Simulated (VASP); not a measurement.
# In2SbAs (I-42d) in VASP: notebook, part 2 of 2

VASP 6.6.1.

## (5) Single point, PBE (34.87 Å³/atom)

This run uses another cell than the first one, of 34.87 Å³/atom.

INCAR reads:

```
ALGO = Normal
EDIFF = 1E-7
ENCUT = 520
GGA = PE
ISIF = 2
ISMEAR = -1
LASPH = T
LCHARG = F
LREAL = F
LWAVE = F
NBANDS = 46
NELM = 80
PREC = Accurate
SIGMA = 0.02
```

KPOINTS reads:

```
k-points
0
Gamma
  6 6 6
```

POSCAR reads:

```
In2SbAs
1.0
   -3.2712467322      3.2712467322      6.5174751714
    3.2712467322     -3.2712467322      6.5174751714
    3.2712467322      3.2712467322     -6.5174751714
As In Sb
2 4 2
Direct
    0.0000000000      0.0000000000      0.0000000000
    0.2500000000      0.7500000000      0.5000000000
    0.6250000000      0.6472307510      0.5222307510
    0.8972307510      0.3750000000      0.0222307510
    0.1250000000      0.1027692490      0.4777692490
    0.3527692490      0.8750000000     -0.0222307510
    0.5000000000      0.5000000000      0.0000000000
    0.7500000000      0.2500000000      0.5000000000
```

Potentials or basis: VASP PAW PBE potentials, release 64 (As, In_d, Sb).

Started as:

```bash
$ cat potpaw_PBE.64/As/POTCAR potpaw_PBE.64/In_d/POTCAR potpaw_PBE.64/Sb/POTCAR > POTCAR
$ mpirun -np 1 vasp_std > vasp.out
```

OUTCAR:

```text
EDIFF = 1E-7
   ENCUT = 520
   GGA = PE
   ISIF = 2
   ISMEAR = -1
   LASPH = T
   LREAL = F
   NELM = 80
   PREC = Accurate

 ion  position               nearest neighbor table
   1  0.000  0.000  0.000-   4 2.75   3 2.75   6 2.75   5 2.75
   2  0.250  0.750  0.500-   3 2.75   4 2.75   5 2.75   6 2.75
   3  0.625  0.647  0.522-   2 2.75   1 2.75   8 2.92   7 2.92
   4  0.897  0.375  0.022-   1 2.75   2 2.75   7 2.92   8 2.92
   5  0.125  0.103  0.478-   2 2.75   1 2.75   7 2.92   8 2.92
   6  0.353  0.875  0.978-   1 2.75   2 2.75   8 2.92   7 2.92
   7  0.500  0.500  0.000-   3 2.92   4 2.92   6 2.92   5 2.92
   8  0.750  0.250  0.500-   4 2.92   3 2.92   5 2.92   6 2.92

  LATTYP: Found a body centered tetragonal cell.
 ALAT       =     6.5424934644
 C/A-ratio  =     1.9923520618

  Lattice vectors:

 A1 = (  -3.2712467322,   3.2712467322,   6.5174751714)
 A2 = (   3.2712467322,  -3.2712467322,   6.5174751714)
 A3 = (   3.2712467322,   3.2712467322,  -6.5174751714)

Analysis of symmetry for initial positions (statically):
=====================================================================
 Subroutine PRICEL returns:
 Original cell was already a primitive cell.

 Routine SETGRP: Setting up the symmetry group for a
 body centered tetragonal supercell.

 Subroutine GETGRP returns: Found  8 space group operations
 (whereof  4 operations were pure point group operations)
 out of a pool of 16 trial point group operations.

The static configuration has the point symmetry S_4 .
 The point group associated with its full space group is D_2d.

Analysis of symmetry for dynamics (positions and initial velocities):
=====================================================================
 Subroutine PRICEL returns:
 Original cell was already a primitive cell.
[... 136 lines left out ...]
   ISMEAR =    -1;   SIGMA  =   0.02  broadening in eV -4-tet -1-fermi 0-gaus
   EFERMI_NEDOS =   21; number of points for ismear=-14 and -15
   IALGO  =     38    algorithm
   IMIX   =      4    mixing-type and parameters
     AMIX     =   0.40;   BMIX     =  1.00
     AMIX_MAG =   1.60;   BMIX_MAG =  1.00
  volume/ion in A,a.u.               =      34.87       235.33
  Fermi-wavevector in a.u.,A,eV,Ry     =   1.042310  1.969681 14.781514  1.086411
  Thomas-Fermi vector in A             =   2.176970
   LORBIT       =      0    0 simple, 1 ext, 2 COOP (PROOUT), +10 PAW based schemes
   GGA     = PE    functional components
   LHFCALC =     F    Hartree Fock is set to
   AEXX    =    0.0000 exact exchange contribution
   IVDW    =     0    specifies the selected vdW correction
   LEPSILON=     F    determine dielectric tensor
   LRPA    =     F    only Hartree local field effects (RPA)
 non-spin polarized calculation
  energy-cutoff  :      520.00
  volume of cell :      278.98
 maximum number of plane-waves:      7542
   NGX = 29   NGY = 29   NGZ = 29

 number of electron      71.9999998 magnetization

 Free energy of the ion-electron system (eV)
  ---------------------------------------------------
  ext. energy  EPLUGINS =         0.00000000
  ---------------------------------------------------
  free energy    TOTEN  =       -29.15626514 eV

  energy without entropy =      -29.15593460  energy(sigma->0) =      -29.15609987

 E-fermi :   3.6525     XC(G=0):  -8.3552

 val. band max:        3.6210362737   @ k =   0.0000   0.0000   0.0000
 cond. band min:       3.6628322823   @ k =   0.0000   0.0000   0.0000
 fundamental gap:      0.0417960086
 Fermi energy:         3.6524753013

 k-point     1 :       0.0000    0.0000    0.0000
  band No.  band energies     occupation
      1     -10.7508      2.00000
      2     -10.7316      2.00000
      3     -10.7104      2.00000
      4     -10.6610      2.00000
      5     -10.6601      2.00000
      6     -10.6601      2.00000
[... 1165 lines left out ...]
     45       7.4709      0.00000
     46       7.8650      0.00000

 [... further k-points ...]
[... 5 lines left out ...]
  --------------------------------------------------------------------------------------
  -------------------------------------------------------------------------------------
  Total       -3.7219451     -3.7219451     -3.7057557      0.0000000      0.0000000     -0.0000000
  in kB      -21.3754158    -21.3754158    -21.2824385      0.0000000      0.0000000     -0.0000000
  external PRESSURE =     -21.3444233 kB  Pullay stress =       0.0000000 kB

 VOLUME and BASIS-vectors are now :
 -----------------------------------------------------------------------------
  energy-cutoff  :      520.00
  volume of cell :      278.98
      direct lattice vectors                 reciprocal lattice vectors
    -3.271246732  3.271246732  6.517475171     0.000000000  0.152846924  0.076716825
     3.271246732 -3.271246732  6.517475171     0.152846924  0.000000000  0.076716825
     3.271246732  3.271246732 -6.517475171     0.152846924  0.152846924  0.000000000

 POSITION                                       TOTAL-FORCE (eV/Angst)
 -----------------------------------------------------------------------------------
      0.00000      0.00000      0.00000         0.000000      0.000000      0.000000
      3.27125      0.00000      3.25874         0.000000      0.000000      0.000000
      1.78107      1.63562      4.88811        -0.020392      0.000000     -0.000000
     -1.63562      1.78107      8.14684         0.000000     -0.020392     -0.000000
      1.49018      1.63562     -1.62937         0.020392      0.000000     -0.000000
      4.90687      1.49018      1.62937         0.000000      0.020392     -0.000000
      0.00000      0.00000      6.51748         0.000000      0.000000     -0.000000
      0.00000      3.27125      3.25874         0.000000      0.000000     -0.000000
 -----------------------------------------------------------------------------------
    total drift:                               -0.000001     -0.000001      0.000001

  FREE ENERGIE OF THE ION-ELECTRON SYSTEM (eV)
  ---------------------------------------------------
  free  energy   TOTEN  =       -29.1562651386 eV

  energy  without entropy=      -29.1559346040  energy(sigma->0) =      -29.15609987
```

stdout:

```text
POSCAR found type information on POSCAR AsInSb
 POSCAR found :  3 types and       8 ions
 scaLAPACK will be used
 LDA part: xc-table for (Slater+PW92), standard interpolation
 POSCAR, INCAR and KPOINTS ok, starting setup
 FFT: planning ... GRIDC
 FFT: planning ... GRID_SOFT
 FFT: planning ... GRID
 WAVECAR not read
 entering main loop
```

Wall time 6.5 min (1 thread of Intel Xeon Platinum 8488C (Sapphire Rapids), shared host); peak memory 0.7 GiB.

What came out:

```
Free energy            : -29.1563 eV
Pressure               : -2.1 GPa
Largest force          : 0.020 eV/Å
Band gap on the k mesh : 0.04 eV
```

Forces in eV/Å, atoms in the order of the input:
```
As   0.000  0.000  0.000
As   0.000  0.000  0.000
In  -0.020  0.000  0.000
In   0.000 -0.020  0.000
In   0.020  0.000  0.000
In   0.000  0.020  0.000
Sb   0.000  0.000  0.000
Sb   0.000  0.000  0.000
```

Levels at points of the mesh, in eV from the valence-band top:
```csv
k point,band 33,band 34,band 35,band 36,band 37,band 38,band 39,band 40
"(0.00, 0.00, 0.00)",-1.84,-0.88,0.00,0.00,0.04,1.62,1.63,3.29
"(0.50, 0.00, 0.00)",-1.62,-1.44,-1.04,-0.69,2.04,2.15,2.44,2.62
"(0.50, 0.50, 0.00)",-0.81,-0.81,-0.66,-0.66,0.49,0.49,2.03,2.03
"(0.50, 0.50, 0.50)",-1.17,-1.17,-1.08,-1.08,1.57,1.57,1.67,1.67
```

Caveat: spin-orbit coupling is left out, which moves the levels of the heavy elements.

## (6) Summary

```csv
cell,gap on the mesh (eV),pressure (GPa),largest force (eV/Å)
"a = 7.679 Å, angles 131.7, 131.7, 70.7°, 8 atoms",0.04,3.0,0.01
"a = 7.744 Å, angles 131.7, 131.7, 70.7°, 8 atoms",0.04,1.7,0.01
"a = 7.916 Å, angles 131.7, 131.7, 70.7°, 8 atoms",0.04,-1.2,0.01
"a = 7.992 Å, angles 131.7, 131.7, 70.7°, 8 atoms",0.04,-2.1,0.02
```

Alike in all rows: task single point; level PBE; potentials or basis VASP PAW PBE potentials, release 64 (As, In_d, Sb); no spin polarisation; k mesh 6 × 6 × 6; cutoff (eV) 520; smearing fermi-dirac 0.02 eV.

Caveats: spin-orbit coupling is left out, which moves the levels of the heavy elements; the cell stands under pressure (at least some runs).

Total energies depend on the potentials used, so only differences within one code and one set of settings carry meaning.
